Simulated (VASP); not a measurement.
# Sr (P6/mmm) in VASP: a series of runs

Runs on Sr. Level: PBEsol. Tasks: single point.

Program: VASP 6.6.1. These are calculated values, not measurements. Logs are shortened: lines on timing, memory, paths and dates and some standing lists are left out, and cuts for length are marked.

### Step 1. The cell of the first run

Symmetry: P6/mmm, No. 191, hexagonal system. Conventional cell: a = 3.965 Å, b = 3.965 Å, c = 3.699 Å, α = 90.00°, β = 90.00°, γ = 120.00°. Sr (site symmetry 6/mmm) has 8 Sr at 3.70 to 3.97 Å within 4.9 Å.

This isn't the form of Sr at room conditions, which is fcc.

### Step 2. Single point, PBEsol

File INCAR:

```
SYSTEM = Sr
ALGO     = Normal         ! electronic algorithm
EDIFF    = 1E-6           ! SCF threshold, eV
ENCUT    = 520            ! plane-wave cutoff, eV
GGA      = PS             ! functional
ISIF     = 2              ! what is computed and relaxed
ISMEAR   = -1             ! smearing method
LASPH    = .TRUE.         ! aspherical terms in the spheres
LCHARG   = .FALSE.        ! write CHGCAR
LREAL    = .FALSE.        ! projectors in reciprocal space
LWAVE    = .FALSE.        ! write WAVECAR
NBANDS   = 11             ! bands
NELM     = 80             ! most SCF steps
PREC     = Accurate       ! precision mode
SIGMA    = 0.05           ! smearing width, eV
```

File KPOINTS:

```
k-points
0
G
  11 11 10
  0 0 0
```

File POSCAR:

```
Sr
1.0
    3.9653121336      0.0000000000      0.0000000000
   -1.9826560668      3.4340610416      0.0000000000
    0.0000000000      0.0000000000      3.6987783915
Sr
1
Direct
    0.0000000000      0.0000000000      0.0000000000
```

Potentials or basis: VASP PAW PBE potentials, release 64 (Sr_sv).

Run with:

```bash
> cat potpaw_PBE.64/Sr_sv/POTCAR > POTCAR
> mpirun -np 1 vasp_std > vasp.out
```

OUTCAR:

```text
SYSTEM = Sr
   EDIFF = 1E-6
   ENCUT = 520
   GGA = PS
   ISIF = 2
   ISMEAR = -1
   LASPH = .TRUE.
   LREAL = .FALSE.
   NELM = 80
   PREC = Accurate

 ion  position               nearest neighbor table
   1  0.000  0.000  0.000-

  LATTYP: Found a hexagonal cell.
 ALAT       =     3.9653121336
 C/A-ratio  =     0.9327836667

  Lattice vectors:

 A1 = (   3.9653121336,   0.0000000000,   0.0000000000)
 A2 = (  -1.9826560668,   3.4340610416,   0.0000000000)
 A3 = (   0.0000000000,   0.0000000000,   3.6987783915)

Analysis of symmetry for initial positions (statically):
=====================================================================
 Subroutine PRICEL returns:
 Original cell was already a primitive cell.

 Routine SETGRP: Setting up the symmetry group for a
 hexagonal supercell.

 Subroutine GETGRP returns: Found 24 space group operations
 (whereof 24 operations were pure point group operations)
 out of a pool of 24 trial point group operations.

The static configuration has the point symmetry D_6h.

Analysis of symmetry for dynamics (positions and initial velocities):
=====================================================================
 Subroutine PRICEL returns:
 Original cell was already a primitive cell.

 Routine SETGRP: Setting up the symmetry group for a
 hexagonal supercell.

 Subroutine GETGRP returns: Found 24 space group operations
 (whereof 24 operations were pure point group operations)
 out of a pool of 24 trial point group operations.

The dynamic configuration has the point symmetry D_6h.

 Subroutine INISYM returns: Found 24 space group operations
 (whereof 24 operations are pure point group operations),
 and found     1 'primitive' translations

----------------------------------------------------------------------------------------

                                     Primitive cell

  volume of cell :      50.3667

  direct lattice vectors                    reciprocal lattice vectors
     3.965312134  0.000000000  0.000000000     0.252186957  0.145600207  0.000000000
    -1.982656067  3.434061042  0.000000000     0.000000000  0.291200415  0.000000000
     0.000000000  0.000000000  3.698778391     0.000000000  0.000000000  0.270359533

  length of vectors
     3.965312134  3.965312134  3.698778391     0.291200415  0.291200415  0.270359533

  position of ions in fractional coordinates (direct lattice)
     0.000000000  0.000000000  0.000000000

  ion indices of the primitive-cell ions
   primitive index   ion index
                 1           1

----------------------------------------------------------------------------------------

 KPOINTS: k-points

Automatic generation of k-mesh.
 Grid dimensions read from file:
 generate k-points for:   11   11   10

 Generating k-lattice:

  Cartesian coordinates                     Fractional coordinates (reciprocal lattice)
     0.022926087  0.013236382  0.000000000     0.090909091 -0.000000000  0.000000000
     0.000000000  0.026472765  0.000000000     0.000000000  0.090909091  0.000000000
     0.000000000  0.000000000  0.027035953     0.000000000  0.000000000  0.100000000

  Length of vectors
     0.026472765  0.026472765  0.027035953

  Shift w.r.t. Gamma in fractional coordinates (k-lattice)
     0.000000000  0.000000000  0.000000000

 Subroutine IBZKPT returns following result:
 ===========================================

 Found     96 irreducible k-points:

 Following reciprocal coordinates:
            Coordinates               Weight
  0.000000  0.000000  0.000000      1.000000
  0.090909  0.000000  0.000000      6.000000
  0.181818  0.000000  0.000000      6.000000
  0.272727  0.000000  0.000000      6.000000
  0.363636  0.000000  0.000000      6.000000
  0.454545  0.000000  0.000000      6.000000
[... 16 lines left out ...]
  0.090909  0.090909  0.100000     12.000000
  0.181818  0.090909  0.100000     24.000000
 [... further k-points ...]
   k-points           NKPTS =     96   k-points in BZ     NKDIM =     96   number of bands    NBANDS=     11
   number of dos      NEDOS =    301   number of ions     NIONS =      1
   total plane-waves  NPLWV =  25200
   dimension x,y,z NGX =    30 NGY =   30 NGZ =   28
   dimension x,y,z NGXF=    60 NGYF=   60 NGZF=   56
   ions per type =               1
   NGX,Y,Z   is equivalent  to a cutoff of  12.58, 12.58, 12.58 a.u.
   NGXF,Y,Z  is equivalent  to a cutoff of  25.16, 25.16, 25.17 a.u.
 SYSTEM =  Sr
   PREC   = accura    normal or accurate (medium, high low for compatibility)
   ISTART =      0    job   : 0-new  1-cont  2-samecut
   ICHARG =      2    charge: 1-file 2-atom 10-const
   ISPIN  =      1    spin polarized calculation?
   LNONCOLLINEAR =      F non collinear calculations
   LSORBIT =      F    spin-orbit coupling
   LASPH  =      T    aspherical Exc in radial PAW
   ENCUT  =  520.0 eV  38.22 Ry    6.18 a.u.   7.37  7.37  6.88*2*pi/ulx,y,z
   NELM   =     80;   NELMIN=  2; NELMDL= -5     # of ELM steps
   EDIFF  = 0.1E-05   stopping-criterion for ELM
   LREAL  =      F    real-space projection
   EDIFFG = 0.1E-04   stopping-criterion for IOM
   NSW    =      0    number of steps for IOM
   IBRION =     -1    ionic relax: 0-MD 1-quasi-New 2-CG
   NFREE  =      0    steps in history (QN), initial steepest desc. (CG)
   ISIF   =      2    stress and relaxation
   ISYM   =      2    0-nonsym 1-usesym 2-fastsym
   POTIM  = 0.5000    time-step for ionic-motion
   TEBEG  =    0.0;   TEEND  =   0.0 temperature during run
   PSTRESS=    0.0 pullay stress
   NELECT =      10.0000    total number of electrons
   NUPDOWN=      -1.0000    fix difference up-down
   EMIN   =  10.00;   EMAX   =-10.00  energy-range for DOS
   EFERMI =   0.00;   METHOD = LEGACY
   ISMEAR =    -1;   SIGMA  =   0.05  broadening in eV -4-tet -1-fermi 0-gaus
   EFERMI_NEDOS =   21; number of points for ismear=-14 and -15
   IALGO  =     38    algorithm
   IMIX   =      4    mixing-type and parameters
     AMIX     =   0.40;   BMIX     =  1.00
     AMIX_MAG =   1.60;   BMIX_MAG =  1.00
  volume/ion in A,a.u.               =      50.37       339.89
  Fermi-wavevector in a.u.,A,eV,Ry     =   0.955052  1.804786 12.410200  0.912124
  Thomas-Fermi vector in A             =   2.083854
   LORBIT       =      0    0 simple, 1 ext, 2 COOP (PROOUT), +10 PAW based schemes
   GGA     = PS    functional components
   LHFCALC =     F    Hartree Fock is set to
   AEXX    =    0.0000 exact exchange contribution
   IVDW    =     0    specifies the selected vdW correction
   LEPSILON=     F    determine dielectric tensor
   LRPA    =     F    only Hartree local field effects (RPA)
 non-spin polarized calculation
  energy-cutoff  :      520.00
  volume of cell :       50.37
 maximum number of plane-waves:      1382
 NGX is ok and might be reduce to    30

 number of electron      10.0000000 magnetization

 Free energy of the ion-electron system (eV)
  ---------------------------------------------------
  ext. energy  EPLUGINS =         0.00000000
  ---------------------------------------------------
  free energy    TOTEN  =        -1.62358338 eV

  energy without entropy =       -1.61714682  energy(sigma->0) =       -1.62036510

 E-fermi :   1.6997     XC(G=0):  -7.7014

 val. band max:        1.6943960555   @ k =   0.4545   0.0909   0.3000
 cond. band min:       1.7314086240   @ k =   0.4545   0.0909   0.2000
 fundamental gap:      0.0370125685
 Fermi energy:         1.6996830641

 k-point     1 :       0.0000    0.0000    0.0000
  band No.  band energies     occupation
      1     -34.7672      2.00000
      2     -16.6300      2.00000
      3     -16.6300      2.00000
      4     -16.5851      2.00000
      5      -1.9513      2.00000
      6       2.4538      0.00000
      7       4.1416      0.00000
      8       4.1416      0.00000
      9       7.2208      0.00000
     10       7.2208      0.00000
     11       9.2826      0.00000

 k-point     2 :       0.0909    0.0000    0.0000
  band No.  band energies     occupation
      1     -34.7651      2.00000
      2     -16.6564      2.00000
      3     -16.6360      2.00000
      4     -16.5824      2.00000
      5      -1.8084      2.00000
      6       2.5135      0.00000
      7       3.8776      0.00000
      8       4.2813      0.00000
      9       6.9048      0.00000
     10       7.1846      0.00000
     11       9.7370      0.00000

 k-point     3 :       0.1818    0.0000    0.0000
  band No.  band energies     occupation
      1     -34.7597      2.00000
      2     -16.7261      2.00000
      3     -16.6520      2.00000
      4     -16.5752      2.00000
      5      -1.3994      2.00000
      6       2.6617      0.00000
      7       3.3144      0.00000
      8       4.6918      0.00000
      9       6.3243      0.00000
     10       7.0901      0.00000
     11       9.9362      0.00000

 k-point     4 :       0.2727    0.0000    0.0000
  band No.  band energies     occupation
      1     -34.7525      2.00000
      2     -16.8154      2.00000
      3     -16.6728      2.00000
      4     -16.5656      2.00000
      5      -0.7839      2.00000
      6       2.6638      0.00000
      7       2.8943      0.00000
      8       5.3455      0.00000
      9       5.7981      0.00000
     10       6.9720      0.00000
     11       8.8928      0.00000

 k-point     5 :       0.3636    0.0000    0.0000
  band No.  band energies     occupation
      1     -34.7460      2.00000
      2     -16.8957      2.00000
      3     -16.6917      2.00000
      4     -16.5568      2.00000
      5      -0.0715      2.00000
      6       2.2545      0.00003
      7       2.8724      0.00000
      8       5.4218      0.00000
      9       6.1876      0.00000
     10       6.8685      0.00000
     11       8.2683      0.00000
[... 211 lines left out ...]
 k-point    21 :       0.3636    0.0000    0.1000
  band No.  band energies     occupation
      1     -34.7432      2.00000
      2     -16.8907      2.00000
      3     -16.6880      2.00000
      4     -16.5957      2.00000
      5       0.0517      2.00000
      6       2.2685      0.00002
      7       3.0329      0.00000
      8       5.1285      0.00000
      9       6.0750      0.00000
     10       6.6447      0.00000
     11       8.5520      0.00000

 k-point    22 :       0.4545    0.0000    0.1000
  band No.  band energies     occupation
      1     -34.7393      2.00000
      2     -16.9374      2.00000
      3     -16.6991      2.00000
      4     -16.5901      2.00000
      5       0.6427      2.00000
      6       1.9393      0.01645
      7       2.8981      0.00000
      8       5.0975      0.00000
      9       6.2991      0.00000
     10       7.1578      0.00000
     11       8.1674      0.00000

 k-point    23 :       0.0909    0.0909    0.1000
  band No.  band energies     occupation
      1     -34.7586      2.00000
      2     -16.6990      2.00000
      3     -16.6450      2.00000
      4     -16.6176      2.00000
      5      -1.3921      2.00000
      6       2.7139      0.00000
      7       3.5270      0.00000
      8       4.5946      0.00000
      9       6.1261      0.00000
     10       6.7858      0.00000
     11      10.0943      0.00000

 k-point    24 :       0.1818    0.0909    0.1000
  band No.  band energies     occupation
      1     -34.7523      2.00000
      2     -16.7740      2.00000
      3     -16.6673      2.00000
      4     -16.6087      2.00000
      5      -0.8809      2.00000
      6       2.8704      0.00000
      7       3.0162      0.00000
      8       5.0441      0.00000
      9       5.6740      0.00000
     10       6.6175      0.00000
     11       9.7471      0.00000

 [... further k-points ...]

------------------------ aborting loop because EDIFF is reached ----------------------------------------

  FORCE on cell =-STRESS in cart. coord.  units (eV):
  Direction    XX          YY          ZZ          XY          YZ          ZX
  --------------------------------------------------------------------------------------
  -------------------------------------------------------------------------------------
  Total        0.1020305      0.1020305      0.0984204      0.0000000      0.0000000     -0.0000000
  in kB        3.2456147      3.2456147      3.1307753      0.0000000      0.0000000     -0.0000000
  external PRESSURE =       3.2073349 kB  Pullay stress =       0.0000000 kB

 VOLUME and BASIS-vectors are now :
 -----------------------------------------------------------------------------
  energy-cutoff  :      520.00
  volume of cell :       50.37
      direct lattice vectors                 reciprocal lattice vectors
     3.965312134  0.000000000  0.000000000     0.252186957  0.145600207  0.000000000
    -1.982656067  3.434061042  0.000000000     0.000000000  0.291200415  0.000000000
     0.000000000  0.000000000  3.698778391     0.000000000  0.000000000  0.270359533

 POSITION                                       TOTAL-FORCE (eV/Angst)
 -----------------------------------------------------------------------------------
      0.00000      0.00000      0.00000         0.000000      0.000000      0.000000
 -----------------------------------------------------------------------------------
    total drift:                                0.000000      0.000000     -0.000000

  FREE ENERGIE OF THE ION-ELECTRON SYSTEM (eV)
  ---------------------------------------------------
  free  energy   TOTEN  =        -1.6235833849 eV

  energy  without entropy=       -1.6171468230  energy(sigma->0) =       -1.62036510
```

Run time: 45 s. Hardware: 1 thread of Intel Xeon (Emerald Rapids), shared host; peak memory 0.2 GiB.

Results:

```
Free energy            : -1.6236 eV
Pressure               : 0.3 GPa
Band gap on the k mesh : zero (bands 5 and 6 overlap by 0.45 eV)
```

Levels at points of the mesh, in eV from the Fermi level:
```
           k point  band 3  band 4  band 5  band 6  band 7  band 8
(0.00, 0.00, 0.00)  -18.33  -18.28   -3.65    0.75    2.44    2.44
(0.00, 0.00, 0.50)  -18.29  -18.29   -1.34   -0.11    3.01    3.01
```

Caveat: the PAW data sets were made with another functional, which shifts forces and pressure a little.

### Step 3. Single point, PBEsol

File INCAR:

```
PREC     = Accurate       # precision mode
ENCUT    = 520            # plane-wave cutoff, eV
EDIFF    = 1E-7           # SCF threshold, eV
ISMEAR   = -1             # smearing method
SIGMA    = 0.05           # smearing width, eV
LREAL    = False          # projectors in reciprocal space
LASPH    = True           # aspherical terms in the spheres
NELM     = 60             # most SCF steps
ALGO     = Normal         # electronic algorithm
ISIF     = 2              # what is computed and relaxed
LWAVE    = False          # write WAVECAR
LCHARG   = False          # write CHGCAR
GGA      = PS             # functional
NBANDS   = 11             # bands
```

File KPOINTS:

```
regular mesh
0
Gamma
  11 11 10
```

POSCAR, as its differences from that of step 2:

```diff
@@ -4,3 +4,3 @@
    -1.9826560668      3.4340610416      0.0000000000
-    0.0000000000      0.0000000000      3.6987783915
+    0.0000000000      0.0000000000      3.6987783916
 Sr
```

Potentials or basis: VASP PAW PBE potentials, release 64 (Sr_sv).

Run with:

```bash
> cat potpaw_PBE.64/Sr_sv/POTCAR > POTCAR
> mpirun -np 1 vasp_std > vasp.out
```

OUTCAR:

```text
PREC = Accurate
   ENCUT = 520
   EDIFF = 1E-7
   ISMEAR = -1
   LREAL = False
   LASPH = True
   NELM = 60
   ISIF = 2
   GGA = PS

 ion  position               nearest neighbor table
   1  0.000  0.000  0.000-

  LATTYP: Found a hexagonal cell.
 ALAT       =     3.9653121336
 C/A-ratio  =     0.9327836667

  Lattice vectors:

 A1 = (   3.9653121336,   0.0000000000,   0.0000000000)
[... 514 lines left out ...]
      9       5.6739      0.00000
     10       6.6174      0.00000
     11       9.7471      0.00000

 [... further k-points ...]

------------------------ aborting loop because EDIFF is reached ----------------------------------------

  FORCE on cell =-STRESS in cart. coord.  units (eV):
  Direction    XX          YY          ZZ          XY          YZ          ZX
  --------------------------------------------------------------------------------------
  -------------------------------------------------------------------------------------
  Total        0.1016151      0.1016151      0.0977914      0.0000000     -0.0000000      0.0000000
  in kB        3.2324005      3.2324005      3.1107677      0.0000000     -0.0000000      0.0000000
  external PRESSURE =       3.1918562 kB  Pullay stress =       0.0000000 kB

 VOLUME and BASIS-vectors are now :
 -----------------------------------------------------------------------------
  energy-cutoff  :      520.00
  volume of cell :       50.37
      direct lattice vectors                 reciprocal lattice vectors
     3.965312134  0.000000000  0.000000000     0.252186957  0.145600207  0.000000000
    -1.982656067  3.434061042  0.000000000     0.000000000  0.291200415  0.000000000
     0.000000000  0.000000000  3.698778392     0.000000000  0.000000000  0.270359533

 POSITION                                       TOTAL-FORCE (eV/Angst)
 -----------------------------------------------------------------------------------
      0.00000      0.00000      0.00000        -0.000000      0.000000      0.000000
 -----------------------------------------------------------------------------------
    total drift:                                0.000000      0.000000     -0.000000

  FREE ENERGIE OF THE ION-ELECTRON SYSTEM (eV)
  ---------------------------------------------------
  free  energy   TOTEN  =        -1.6235832437 eV

  energy  without entropy=       -1.6171463938  energy(sigma->0) =       -1.62036482
```

OSZICAR:

```text
N       E                     dE             d eps       ncg     rms          rms(c)
DAV:   1     0.354158518008E+02    0.35416E+02   -0.48782E+03  2112   0.793E+02
DAV:   2     0.224639578720E-01   -0.35393E+02   -0.34799E+02  2452   0.153E+02
DAV:   3    -0.156140316210E+01   -0.15839E+01   -0.15667E+01  3087   0.239E+01
DAV:   4    -0.163287659729E+01   -0.71473E-01   -0.71381E-01  2804   0.470E+00
DAV:   5    -0.163381503092E+01   -0.93843E-03   -0.93839E-03  3003   0.491E-01    0.122E+01
DAV:   6    -0.162743530818E+01    0.63797E-02   -0.79889E-03  2977   0.880E-01    0.694E+00
DAV:   7    -0.162349728061E+01    0.39380E-02   -0.15939E-02  2866   0.117E+00    0.245E-01
DAV:   8    -0.162355570717E+01   -0.58427E-04   -0.76365E-04  2952   0.172E-01    0.813E-02
DAV:   9    -0.162358029785E+01   -0.24591E-04   -0.39662E-05  2820   0.447E-02    0.273E-02
DAV:  10    -0.162358357008E+01   -0.32722E-05   -0.48322E-06  2575   0.184E-02    0.412E-03
DAV:  11    -0.162358339100E+01    0.17908E-06   -0.23965E-07  2948   0.294E-03    0.237E-03
DAV:  12    -0.162358321456E+01    0.17644E-06   -0.10981E-07  2303   0.155E-03    0.113E-03
DAV:  13    -0.162358324367E+01   -0.29117E-07   -0.97113E-09  1215   0.720E-04
   1 F= -.16235832E+01 E0= -.16203648E+01  d E =-.643685E-02
```

It took 40 s on 1 thread of Intel Xeon 8481C, shared host; peak memory 0.2 GiB.

Results:

```yaml
Free_energy: -1.6236 eV
Pressure: 0.3 GPa
Band_gap_on_the_k_mesh: zero (bands 5 and 6 overlap by 0.45 eV)
```

Caveat: the PAW data sets were made with another functional, which shifts forces and pressure a little.

The gap in the log of VASP goes by the Fermi energy; the results here count the filled bands.